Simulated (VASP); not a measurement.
# GaN (Cc) in VASP: notebook, part 2 of 2

VASP 6.6.1. Earlier steps stand in the parts before.

### Step 3. Single point, r2SCAN (mode 7 (550.3 1/cm) frozen in, largest displacement +0.225 Å)

Contents of POSCAR:

```
GaN
1.0
    3.1799996605      0.0000000000      0.0000000000
   -1.5899998303      2.7539604900      0.0000000000
    0.0000000000      0.0000000000      5.1660000000
Ga N
2 2
Direct
    0.3191190651      0.6666666667      0.0000000000
    0.6524523984      0.3333333333      0.5000000000
    0.4040880579      0.6666666667      0.3750000000
    0.7374213912      0.3333333333      0.8750000000
```

Contents of INCAR.step1:

```
SYSTEM = GaN
PREC     = Accurate       ! precision mode
ENCUT    = 520            ! plane-wave cutoff, eV
ISMEAR   = 0              ! smearing method
SIGMA    = 0.05           ! smearing width, eV
LREAL    = .False.        ! projectors in reciprocal space
LASPH    = .True.         ! aspherical terms in the spheres
NELM     = 100            ! most SCF steps
NBANDS   = 26             ! bands
GGA      = PE             ! functional
ALGO     = Normal         ! electronic algorithm
EDIFF    = 1E-4           ! SCF threshold, eV
LWAVE    = .True.         ! write WAVECAR
LCHARG   = .False.        ! write CHGCAR
```

Contents of INCAR.step2:

```
SYSTEM = GaN
PREC     = Accurate       ! precision mode
ENCUT    = 520            ! plane-wave cutoff, eV
EDIFF    = 1E-7           ! SCF threshold, eV
ISMEAR   = 0              ! smearing method
SIGMA    = 0.05           ! smearing width, eV
LREAL    = .False.        ! projectors in reciprocal space
LASPH    = .True.         ! aspherical terms in the spheres
NELM     = 100            ! most SCF steps
ALGO     = Normal         ! electronic algorithm
ISIF     = 2              ! what is computed and relaxed
LWAVE    = .False.        ! write WAVECAR
LCHARG   = .False.        ! write CHGCAR
METAGGA  = R2SCAN         ! meta-GGA
LMIXTAU  = .True.       
NBANDS   = 26             ! bands
ISTART   = 1
```

Contents of KPOINTS:

```
regular mesh
0
Gamma
  12 12 6
  0 0 0
```

Potentials or basis: VASP PAW PBE potentials, release 64 (Ga_d, N).

Launch:

```console
$ cat potpaw_PBE.64/Ga_d/POTCAR potpaw_PBE.64/N/POTCAR > POTCAR
$ cp INCAR.step1 INCAR
$ mpirun -np 1 vasp_std > vasp.out
$ cp INCAR.step2 INCAR
$ mpirun -np 1 vasp_std > vasp.out
```

OUTCAR:

```text
SYSTEM = GaN
   PREC = Accurate
   ENCUT = 520
   EDIFF = 1E-7
   ISMEAR = 0
   LREAL = .False.
   LASPH = .True.
   NELM = 100
   ISIF = 2
   METAGGA = R2SCAN
   ISTART = 1

 ion  position               nearest neighbor table
   1  0.319  0.667  0.000-   4 1.73   3 1.96   4 1.96   4 2.17
   2  0.652  0.333  0.500-   3 1.73   4 1.96   3 1.96   3 2.17
   3  0.404  0.667  0.375-   2 1.73   1 1.96   2 1.96   2 2.17
   4  0.737  0.333  0.875-   1 1.73   2 1.96   1 1.96   1 2.17

  LATTYP: Found a hexagonal cell.
 ALAT       =     3.1799996605
 C/A-ratio  =     1.6245284753

  Lattice vectors:

 A1 = (   3.1799996605,   0.0000000000,   0.0000000000)
 A2 = (  -1.5899998303,   2.7539604900,   0.0000000000)
 A3 = (   0.0000000000,   0.0000000000,   5.1660000000)

Analysis of symmetry for initial positions (statically):
=====================================================================
 Subroutine PRICEL returns:
 Original cell was already a primitive cell.

 Routine SETGRP: Setting up the symmetry group for a
 hexagonal supercell.

 Subroutine GETGRP returns: Found  2 space group operations
 (whereof  1 operations were pure point group operations)
 out of a pool of 24 trial point group operations.

The static configuration has the point symmetry C_1 .
 The point group associated with its full space group is C_1h.

Analysis of symmetry for dynamics (positions and initial velocities):
=====================================================================
 Subroutine PRICEL returns:
 Original cell was already a primitive cell.

 Routine SETGRP: Setting up the symmetry group for a
 hexagonal supercell.

 Subroutine GETGRP returns: Found  2 space group operations
 (whereof  1 operations were pure point group operations)
 out of a pool of 24 trial point group operations.

The dynamic configuration has the point symmetry C_1 .
 The point group associated with its full space group is C_1h.

 Subroutine INISYM returns: Found  2 space group operations
 (whereof  1 operations are pure point group operations),
 and found     1 'primitive' translations

----------------------------------------------------------------------------------------

                                     Primitive cell

  volume of cell :      45.2417

  direct lattice vectors                    reciprocal lattice vectors
     3.179999661  0.000000000  0.000000000     0.314465442  0.181556708  0.000000000
    -1.589999830  2.753960490  0.000000000     0.000000000  0.363113416  0.000000000
     0.000000000  0.000000000  5.166000000     0.000000000  0.000000000  0.193573364

  length of vectors
     3.179999661  3.179999661  5.166000000     0.363113416  0.363113416  0.193573364

  position of ions in fractional coordinates (direct lattice)
     0.319119065  0.666666667  0.000000000
     0.652452398  0.333333333  0.500000000
     0.404088058  0.666666667  0.375000000
     0.737421391  0.333333333  0.875000000

  ion indices of the primitive-cell ions
   primitive index   ion index
                 1           1
                 2           2
                 3           3
                 4           4

----------------------------------------------------------------------------------------

 KPOINTS: regular mesh

Automatic generation of k-mesh.
 Grid dimensions read from file:
 generate k-points for:   12   12    6

 Generating k-lattice:

  Cartesian coordinates                     Fractional coordinates (reciprocal lattice)
     0.026205454  0.015129726  0.000000000     0.083333333  0.000000000  0.000000000
     0.000000000  0.030259451  0.000000000     0.000000000  0.083333333  0.000000000
     0.000000000  0.000000000  0.032262227     0.000000000  0.000000000  0.166666667

  Length of vectors
     0.030259451  0.030259451  0.032262227

  Shift w.r.t. Gamma in fractional coordinates (k-lattice)
     0.000000000  0.000000000  0.000000000

 Subroutine IBZKPT returns following result:
 ===========================================

 Found    242 irreducible k-points:

 Following reciprocal coordinates:
            Coordinates               Weight
  0.000000  0.000000  0.000000      1.000000
  0.083333  0.000000  0.000000      4.000000
  0.000000  0.083333  0.000000      2.000000
  0.166667  0.000000  0.000000      4.000000
  0.000000  0.166667  0.000000      2.000000
  0.250000  0.000000  0.000000      4.000000
[... 16 lines left out ...]
 -0.083333  0.416667  0.000000      4.000000
 -0.416667  0.333333  0.000000      4.000000
 [... further k-points ...]
   k-points           NKPTS =    242   k-points in BZ     NKDIM =    242   number of bands    NBANDS=     26
   number of dos      NEDOS =    301   number of ions     NIONS =      4
   total plane-waves  NPLWV =  23040
   dimension x,y,z NGX =    24 NGY =   24 NGZ =   40
   dimension x,y,z NGXF=    48 NGYF=   48 NGZF=   80
   ions per type =               2   2
   NGX,Y,Z   is equivalent  to a cutoff of  12.55, 12.55, 12.87 a.u.
   NGXF,Y,Z  is equivalent  to a cutoff of  25.09, 25.09, 25.74 a.u.
 SYSTEM =  GaN
   PREC   = accura    normal or accurate (medium, high low for compatibility)
   ISTART =      1    job   : 0-new  1-cont  2-samecut
   ICHARG =      0    charge: 1-file 2-atom 10-const
   ISPIN  =      1    spin polarized calculation?
   LNONCOLLINEAR =      F non collinear calculations
   LSORBIT =      F    spin-orbit coupling
   LASPH  =      T    aspherical Exc in radial PAW
   ENCUT  =  520.0 eV  38.22 Ry    6.18 a.u.   5.91  5.91  9.61*2*pi/ulx,y,z
   NELM   =    100;   NELMIN=  2; NELMDL=  0     # of ELM steps
   EDIFF  = 0.1E-06   stopping-criterion for ELM
   LREAL  =      F    real-space projection
   EDIFFG = 0.1E-05   stopping-criterion for IOM
   NSW    =      0    number of steps for IOM
   IBRION =     -1    ionic relax: 0-MD 1-quasi-New 2-CG
   NFREE  =      0    steps in history (QN), initial steepest desc. (CG)
   ISIF   =      2    stress and relaxation
   ISYM   =      2    0-nonsym 1-usesym 2-fastsym
   POTIM  = 0.5000    time-step for ionic-motion
   TEBEG  =    0.0;   TEEND  =   0.0 temperature during run
   PSTRESS=    0.0 pullay stress
   NELECT =      36.0000    total number of electrons
   NUPDOWN=      -1.0000    fix difference up-down
   EMIN   =  10.00;   EMAX   =-10.00  energy-range for DOS
   EFERMI =   0.00;   METHOD = LEGACY
   ISMEAR =     0;   SIGMA  =   0.05  broadening in eV -4-tet -1-fermi 0-gaus
   EFERMI_NEDOS =   21; number of points for ismear=-14 and -15
   IALGO  =     38    algorithm
   IMIX   =      4    mixing-type and parameters
     AMIX     =   0.40;   BMIX     =  1.00
     AMIX_MAG =   1.60;   BMIX_MAG =  1.00
  volume/ion in A,a.u.               =      11.31        76.33
  Fermi-wavevector in a.u.,A,eV,Ry     =   1.517036  2.866783 31.312431  2.301399
  Thomas-Fermi vector in A             =   2.626346
   LORBIT       =      0    0 simple, 1 ext, 2 COOP (PROOUT), +10 PAW based schemes
   METAGGA = R2SCAN    functional components
   LHFCALC =     F    Hartree Fock is set to
   AEXX    =    0.0000 exact exchange contribution
   IVDW    =     0    specifies the selected vdW correction
   LEPSILON=     F    determine dielectric tensor
   LRPA    =     F    only Hartree local field effects (RPA)
 non-spin polarized calculation
 Gauss-broadening in eV      SIGMA  =   0.05
  energy-cutoff  :      520.00
  volume of cell :       45.24
 maximum number of plane-waves:      1236
   NGX = 11   NGY = 11   NGZ = 19

 number of electron      35.9999997 magnetization

 Free energy of the ion-electron system (eV)
  ---------------------------------------------------
  ext. energy  EPLUGINS =         0.00000000
  ---------------------------------------------------
  free energy    TOTEN  =       -42.79641698 eV

  energy without entropy =      -42.79641698  energy(sigma->0) =      -42.79641698

 E-fermi :   5.7168     XC(G=0): -12.6825

 val. band max:        5.4292452255   @ k =   0.0000   0.0000   0.0000
 cond. band min:       7.5480358855   @ k =   0.0000   0.0000   0.0000
 fundamental gap:      2.1187906600
 Fermi energy:         5.7167976072

 k-point     1 :       0.0000    0.0000    0.0000
  band No.  band energies     occupation
      1     -11.9435      2.00000
      2     -10.9123      2.00000
      3      -8.8146      2.00000
      4      -8.8108      2.00000
      5      -8.7192      2.00000
      6      -8.7165      2.00000
[... 685 lines left out ...]
     25      17.5776      0.00000
     26      19.5419      0.00000

 [... further k-points ...]

------------------------ aborting loop because EDIFF is reached ----------------------------------------

  FORCE on cell =-STRESS in cart. coord.  units (eV):
  Direction    XX          YY          ZZ          XY          YZ          ZX
  --------------------------------------------------------------------------------------
  -------------------------------------------------------------------------------------
  Total        4.8205563      2.3798985      1.4511381     -0.0000000      0.0000000      3.6288419
  in kB      170.7137740     84.2810315     51.3901813     -0.0000000      0.0000000    128.5107481
  external PRESSURE =     102.1283290 kB  Pullay stress =       0.0000000 kB

 VOLUME and BASIS-vectors are now :
 -----------------------------------------------------------------------------
  energy-cutoff  :      520.00
  volume of cell :       45.24
      direct lattice vectors                 reciprocal lattice vectors
     3.179999661  0.000000000  0.000000000     0.314465442  0.181556708  0.000000000
    -1.589999830  2.753960490  0.000000000     0.000000000  0.363113416  0.000000000
     0.000000000  0.000000000  5.166000000     0.000000000  0.000000000  0.193573364

 POSITION                                       TOTAL-FORCE (eV/Angst)
 -----------------------------------------------------------------------------------
     -0.04520      1.83597      0.00000         3.970799      1.713108      1.110039
      1.54480      0.91799      2.58300         3.970799     -1.713108      1.110039
      0.22500      1.83597      1.93725        -3.970799      1.792883     -1.110039
      1.81500      0.91799      4.52025        -3.970799     -1.792883     -1.110039
 -----------------------------------------------------------------------------------
    total drift:                                0.001936      0.000038      0.011940

  FREE ENERGIE OF THE ION-ELECTRON SYSTEM (eV)
  ---------------------------------------------------
  free  energy   TOTEN  =       -42.7964169790 eV

  energy  without entropy=      -42.7964169790  energy(sigma->0) =      -42.79641698
```

Run time: 28 min. Hardware: 1 thread of AMD EPYC 7R43 (Zen 3), shared host; peak memory 0.31 GiB.

Results:

```
Free energy            : -42.7964 eV
Pressure               : 10.2 GPa
Largest force          : 4.496 eV/Å
Band gap on the k mesh : 2.12 eV, direct
```

Forces on the atoms (eV/Å):
```
Ga   3.971  1.713  1.110
Ga   3.971 -1.713  1.110
N   -3.971  1.793 -1.110
N   -3.971 -1.793 -1.110
```

Caveat: the cell differs from its parent crystal (mode 7 (550.3 1/cm) frozen in, largest displacement +0.225 Å); the PAW data sets were made with another functional, which shifts forces and pressure a little.
